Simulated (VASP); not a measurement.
# RbTl2N (Amm2) in VASP: single point with PBE

Aim: the single point of RbTl2N with PBE.

Everything below comes from runs of VASP 6.6.1. Logs are shortened: lines on timing, memory, paths and dates and some standing lists are left out, and cuts for length are marked.

## Step 1: The cell of the first run

The structure is orthorhombic, space group Amm2 (No. 38). The conventional cell has a = 4.374 Å, b = 11.461 Å, c = 5.993 Å, α = 90.00°, β = 90.00°, γ = 90.00°. Rb (site symmetry mm2) has 2 N at 2.91 Å within 3.8 Å. Within 2.8 Å of Tl (site symmetry m) lie 1 N at 2.14 Å. N (site symmetry mm2) has 2 Tl at 2.14 Å and 2 Rb at 2.91 Å within 3.0 Å.

The cell was generated, and may not be a known phase.

## Step 2: Single point, PBE

INCAR

```
SYSTEM = RbTl2N
  ALGO = Normal
  EDIFF = 1E-6
  ENCUT = 600
  GGA = PE
  GGA_COMPAT = .FALSE.
  ISIF = 2
  ISMEAR = 0
  LASPH = .TRUE.
  LCHARG = .FALSE.
  LREAL = .FALSE.
  LWAVE = .FALSE.
  NBANDS = 28
  NELM = 120
  PREC = Accurate
  SIGMA = 0.15
```

KPOINTS

```
k-points
0
G
  3 3 3
  0 0 0
```

POSCAR

```
RbTl2N
1.0
    4.3743899705      0.0000000000      0.0000000000
    0.0000000000      5.7303395590      2.9963008404
    0.0000000000     -5.7303395590      2.9963008404
Rb Tl N
1 2 1
Direct
    0.5000000000      0.1469606238      0.1469606238
    0.0000000000      0.4263282974      0.7735777298
    0.0000000000      0.7735777298      0.4263282974
    0.0000000000      0.4670178290      0.4670178290
```

Potentials or basis: VASP PAW PBE potentials, release 64 (Rb_sv, Tl_d, N).

The run is started by

```bash
> cat potpaw_PBE.64/Rb_sv/POTCAR potpaw_PBE.64/Tl_d/POTCAR potpaw_PBE.64/N/POTCAR > POTCAR
> mpirun -np 1 vasp_std > vasp.out
```

OUTCAR:

```text
SYSTEM = RbTl2N
   EDIFF = 1E-6
   ENCUT = 600
   GGA = PE
   ISIF = 2
   ISMEAR = 0
   LASPH = .TRUE.
   LREAL = .FALSE.
   NELM = 120
   PREC = Accurate

 ion  position               nearest neighbor table
   1  0.500  0.147  0.147-   4 2.91   4 2.91   3 4.01   3 4.01   2 4.01   2 4.01   2 4.34   2 4.34
                             3 4.34   3 4.34   2 4.41   3 4.41   3 4.41   2 4.41
   2  0.000  0.426  0.774-   4 2.14   3 3.47   3 3.47   3 3.98   1 4.01   1 4.01   1 4.34   1 4.34
                             1 4.41   1 4.41
   3  0.000  0.774  0.426-   4 2.14   2 3.47   2 3.47   2 3.98   1 4.01   1 4.01   1 4.34   1 4.34
                             1 4.41   1 4.41
   4  0.000  0.467  0.467-   2 2.14   3 2.14   1 2.91   1 2.91

  LATTYP: Found a base centered orthorhombic cell.
 ALAT       =     5.9926016808
 B/A-ratio  =     1.9124713653
 C/A-ratio  =     0.7299650809

  Lattice vectors:

 A1 = (   0.0000000000,   5.7303395590,   2.9963008404)
 A2 = (   0.0000000000,  -5.7303395590,   2.9963008404)
 A3 = (   4.3743899705,   0.0000000000,   0.0000000000)

Analysis of symmetry for initial positions (statically):
=====================================================================
 Subroutine PRICEL returns:
 Original cell was already a primitive cell.

 Routine SETGRP: Setting up the symmetry group for a
 base centered orthorhombic supercell.

 Subroutine GETGRP returns: Found  4 space group operations
 (whereof  4 operations were pure point group operations)
 out of a pool of  8 trial point group operations.

The static configuration has the point symmetry C_2v.

Analysis of symmetry for dynamics (positions and initial velocities):
=====================================================================
 Subroutine PRICEL returns:
 Original cell was already a primitive cell.

 Routine SETGRP: Setting up the symmetry group for a
 base centered orthorhombic supercell.

 Subroutine GETGRP returns: Found  4 space group operations
 (whereof  4 operations were pure point group operations)
 out of a pool of  8 trial point group operations.

The dynamic configuration has the point symmetry C_2v.

 Subroutine INISYM returns: Found  4 space group operations
 (whereof  4 operations are pure point group operations),
 and found     1 'primitive' translations

----------------------------------------------------------------------------------------

                                     Primitive cell

  volume of cell :     150.2150

  direct lattice vectors                    reciprocal lattice vectors
     4.374389971  0.000000000  0.000000000     0.228603304  0.000000000  0.000000000
     0.000000000  5.730339559  2.996300840     0.000000000  0.087254864  0.166872429
     0.000000000 -5.730339559  2.996300840     0.000000000 -0.087254864  0.166872429

  length of vectors
     4.374389971  6.466421745  6.466421745     0.228603304  0.188307777  0.188307777

  position of ions in fractional coordinates (direct lattice)
     0.500000000  0.146960624  0.146960624
     0.000000000  0.426328297  0.773577730
     0.000000000  0.773577730  0.426328297
     0.000000000  0.467017829  0.467017829

  ion indices of the primitive-cell ions
   primitive index   ion index
                 1           1
                 2           2
                 3           3
                 4           4

----------------------------------------------------------------------------------------

 KPOINTS: k-points

Automatic generation of k-mesh.
 Grid dimensions read from file:
 generate k-points for:    3    3    3

 Generating k-lattice:

  Cartesian coordinates                     Fractional coordinates (reciprocal lattice)
     0.076201101  0.000000000  0.000000000     0.333333333  0.000000000  0.000000000
     0.000000000  0.029084955  0.055624143     0.000000000  0.333333333  0.000000000
     0.000000000 -0.029084955  0.055624143     0.000000000  0.000000000  0.333333333

  Length of vectors
     0.076201101  0.062769259  0.062769259

  Shift w.r.t. Gamma in fractional coordinates (k-lattice)
     0.000000000  0.000000000  0.000000000

 Subroutine IBZKPT returns following result:
 ===========================================

 Found      8 irreducible k-points:

 Following reciprocal coordinates:
            Coordinates               Weight
  0.000000  0.000000  0.000000      1.000000
  0.333333  0.000000  0.000000      2.000000
  0.000000  0.333333  0.000000      4.000000
  0.333333  0.333333  0.000000      8.000000
  0.000000  0.333333  0.333333      2.000000
  0.333333  0.333333  0.333333      4.000000
  0.000000 -0.333333  0.333333      2.000000
  0.333333 -0.333333  0.333333      4.000000
   k-points           NKPTS =      8   k-points in BZ     NKDIM =      8   number of bands    NBANDS=     28
   number of dos      NEDOS =    301   number of ions     NIONS =      4
   total plane-waves  NPLWV = 104976
   dimension x,y,z NGX =    36 NGY =   54 NGZ =   54
   dimension x,y,z NGXF=    72 NGYF=  108 NGZF=  108
   ions per type =               1   2   1
   NGX,Y,Z   is equivalent  to a cutoff of  13.68, 13.88, 13.88 a.u.
   NGXF,Y,Z  is equivalent  to a cutoff of  27.36, 27.77, 27.77 a.u.
 SYSTEM =  RbTl2N
   PREC   = accura    normal or accurate (medium, high low for compatibility)
   ISTART =      0    job   : 0-new  1-cont  2-samecut
   ICHARG =      2    charge: 1-file 2-atom 10-const
   ISPIN  =      1    spin polarized calculation?
   LNONCOLLINEAR =      F non collinear calculations
   LSORBIT =      F    spin-orbit coupling
   LASPH  =      T    aspherical Exc in radial PAW
   ENCUT  =  600.0 eV  44.10 Ry    6.64 a.u.   8.74 12.92 12.92*2*pi/ulx,y,z
   NELM   =    120;   NELMIN=  2; NELMDL= -5     # of ELM steps
   EDIFF  = 0.1E-05   stopping-criterion for ELM
   LREAL  =      F    real-space projection
   EDIFFG = 0.1E-04   stopping-criterion for IOM
   NSW    =      0    number of steps for IOM
   IBRION =     -1    ionic relax: 0-MD 1-quasi-New 2-CG
   NFREE  =      0    steps in history (QN), initial steepest desc. (CG)
   ISIF   =      2    stress and relaxation
   ISYM   =      2    0-nonsym 1-usesym 2-fastsym
   POTIM  = 0.5000    time-step for ionic-motion
   TEBEG  =    0.0;   TEEND  =   0.0 temperature during run
   PSTRESS=    0.0 pullay stress
   NELECT =      40.0000    total number of electrons
   NUPDOWN=      -1.0000    fix difference up-down
   EMIN   =  10.00;   EMAX   =-10.00  energy-range for DOS
   EFERMI =   0.00;   METHOD = LEGACY
   ISMEAR =     0;   SIGMA  =   0.15  broadening in eV -4-tet -1-fermi 0-gaus
   EFERMI_NEDOS =   21; number of points for ismear=-14 and -15
   IALGO  =     38    algorithm
   IMIX   =      4    mixing-type and parameters
     AMIX     =   0.40;   BMIX     =  1.00
     AMIX_MAG =   1.60;   BMIX_MAG =  1.00
  volume/ion in A,a.u.               =      37.55       253.43
  Fermi-wavevector in a.u.,A,eV,Ry     =   1.053231  1.990318 15.092889  1.109296
  Thomas-Fermi vector in A             =   2.188345
   LORBIT       =      0    0 simple, 1 ext, 2 COOP (PROOUT), +10 PAW based schemes
   GGA     = PE    functional components
   LHFCALC =     F    Hartree Fock is set to
   AEXX    =    0.0000 exact exchange contribution
   IVDW    =     0    specifies the selected vdW correction
   LEPSILON=     F    determine dielectric tensor
   LRPA    =     F    only Hartree local field effects (RPA)
 non-spin polarized calculation
 Gauss-broadening in eV      SIGMA  =   0.15
  energy-cutoff  :      600.00
  volume of cell :      150.21
 maximum number of plane-waves:      5032
 NGX is ok and might be reduce to    36
   NGX = 17   NGY = 25   NGZ = 25

 number of electron      40.0000000 magnetization

 Free energy of the ion-electron system (eV)
  ---------------------------------------------------
  ext. energy  EPLUGINS =         0.00000000
  ---------------------------------------------------
  free energy    TOTEN  =       -12.14833349 eV

  energy without entropy =      -12.14794418  energy(sigma->0) =      -12.14813883

 E-fermi :   2.0106     XC(G=0):  -7.5705

 val. band max:        1.7035140007   @ k =   0.3333  -0.3333   0.3333
 cond. band min:       2.3145563537   @ k =   0.0000  -0.3333   0.3333
 fundamental gap:      0.6110423530
 Fermi energy:         2.0105684901

 k-point     1 :       0.0000    0.0000    0.0000
  band No.  band energies     occupation
      1     -25.2638      2.00000
      2     -11.6923      2.00000
      3      -9.5047      2.00000
      4      -9.3934      2.00000
      5      -9.3697      2.00000
      6      -9.3081      2.00000
[... 20 lines left out ...]
     27       7.1742      0.00000
     28       7.7625      0.00000

 k-point     2 :       0.3333    0.0000    0.0000
  band No.  band energies     occupation
      1     -25.2563      2.00000
      2     -11.7019      2.00000
      3      -9.4879      2.00000
      4      -9.4146      2.00000
      5      -9.3651      2.00000
      6      -9.3616      2.00000
[... 20 lines left out ...]
     27       7.0331      0.00000
     28       8.3125      0.00000

 k-point     3 :       0.0000    0.3333    0.0000
  band No.  band energies     occupation
      1     -25.2637      2.00000
      2     -11.6930      2.00000
      3      -9.5150      2.00000
      4      -9.3806      2.00000
      5      -9.3592      2.00000
      6      -9.3118      2.00000
[... 20 lines left out ...]
     27       7.0512      0.00000
     28       7.8937      0.00000

 k-point     4 :       0.3333    0.3333    0.0000
  band No.  band energies     occupation
      1     -25.2562      2.00000
      2     -11.6902      2.00000
      3      -9.5041      2.00000
      4      -9.4228      2.00000
      5      -9.3903      2.00000
      6      -9.3460      2.00000
[... 20 lines left out ...]
     27       7.3674      0.00000
     28       8.2581      0.00000

 k-point     5 :       0.0000    0.3333    0.3333
  band No.  band energies     occupation
      1     -25.2636      2.00000
      2     -11.6856      2.00000
      3      -9.5137      2.00000
      4      -9.3710      2.00000
      5      -9.3679      2.00000
      6      -9.3282      2.00000
[... 20 lines left out ...]
     27       7.5024      0.00000
     28       7.7088      0.00000

 k-point     6 :       0.3333    0.3333    0.3333
  band No.  band energies     occupation
      1     -25.2561      2.00000
      2     -11.6804      2.00000
      3      -9.4960      2.00000
      4      -9.4313      2.00000
      5      -9.3926      2.00000
      6      -9.3513      2.00000
[... 20 lines left out ...]
     27       7.7493      0.00000
     28       8.0798      0.00000

 k-point     7 :       0.0000   -0.3333    0.3333
  band No.  band energies     occupation
      1     -25.2637      2.00000
      2     -11.6785      2.00000
      3      -9.5127      2.00000
      4      -9.3848      2.00000
      5      -9.3591      2.00000
      6      -9.3005      2.00000
[... 20 lines left out ...]
     27       7.4442      0.00000
     28       7.8826      0.00000

 k-point     8 :       0.3333   -0.3333    0.3333
  band No.  band energies     occupation
      1     -25.2562      2.00000
      2     -11.6819      2.00000
      3      -9.4859      2.00000
      4      -9.4382      2.00000
      5      -9.4083      2.00000
      6      -9.3331      2.00000
[... 20 lines left out ...]
     27       6.9923      0.00000
     28       7.6175      0.00000

------------------------ aborting loop because EDIFF is reached ----------------------------------------

  FORCE on cell =-STRESS in cart. coord.  units (eV):
  Direction    XX          YY          ZZ          XY          YZ          ZX
  --------------------------------------------------------------------------------------
  -------------------------------------------------------------------------------------
  Total       -0.0182906      0.1057233      0.0434522      0.0000000      0.0000000      0.0000000
  in kB       -0.1950851      1.1276332      0.4634562      0.0000000      0.0000000      0.0000000
  external PRESSURE =       0.4653348 kB  Pullay stress =       0.0000000 kB

 VOLUME and BASIS-vectors are now :
 -----------------------------------------------------------------------------
  energy-cutoff  :      600.00
  volume of cell :      150.21
      direct lattice vectors                 reciprocal lattice vectors
     4.374389971  0.000000000  0.000000000     0.228603304  0.000000000  0.000000000
     0.000000000  5.730339559  2.996300840     0.000000000  0.087254864  0.166872429
     0.000000000 -5.730339559  2.996300840     0.000000000 -0.087254864  0.166872429

 POSITION                                       TOTAL-FORCE (eV/Angst)
 -----------------------------------------------------------------------------------
      2.18719      0.00000      0.88068         0.000000      0.000000     -0.004826
      0.00000     -1.98986      3.59528         0.000000      0.017512      0.000876
      0.00000      1.98986      3.59528         0.000000     -0.017512      0.000876
      0.00000      0.00000      2.79865         0.000000      0.000000      0.003075
 -----------------------------------------------------------------------------------
    total drift:                                0.000000     -0.000000      0.000118

  FREE ENERGIE OF THE ION-ELECTRON SYSTEM (eV)
  ---------------------------------------------------
  free  energy   TOTEN  =       -12.1483334874 eV

  energy  without entropy=      -12.1479441754  energy(sigma->0) =      -12.14813883
```

Wall time 59 s (1 thread of Intel Xeon 8481C, shared host); peak memory 0.33 GiB.

What came out:

```yaml
Free_energy: -12.1483 eV
Pressure: 0.0 GPa
Largest_force: 0.018 eV/Å
Band_gap_on_the_k_mesh: 0.61 eV (least direct gap 0.64 eV)
```

Forces on the atoms (eV/Å):
```
Rb   0.000  0.000 -0.005
Tl   0.000  0.018  0.001
Tl   0.000 -0.018  0.001
N    0.000  0.000  0.003
```

Stress tensor (GPa, compression positive):
```
-0.02  0.00  0.00
 0.00  0.11  0.00
 0.00  0.00  0.05
```

Levels at points of the mesh, in eV from the valence-band top:
```
           k point  band 16  band 17  band 18  band 19  band 20  band 21  band 22  band 23  band 24  band 25
(0.00, 0.00, 0.00)    -5.52    -5.27    -1.09    -0.60    -0.56     1.14     2.66     3.81     4.46     4.63
```

Caveat: the k points lie up to 0.48 Å⁻¹ apart; spin-orbit coupling is left out, which moves the levels of the heavy elements. A k mesh can miss the band edges.
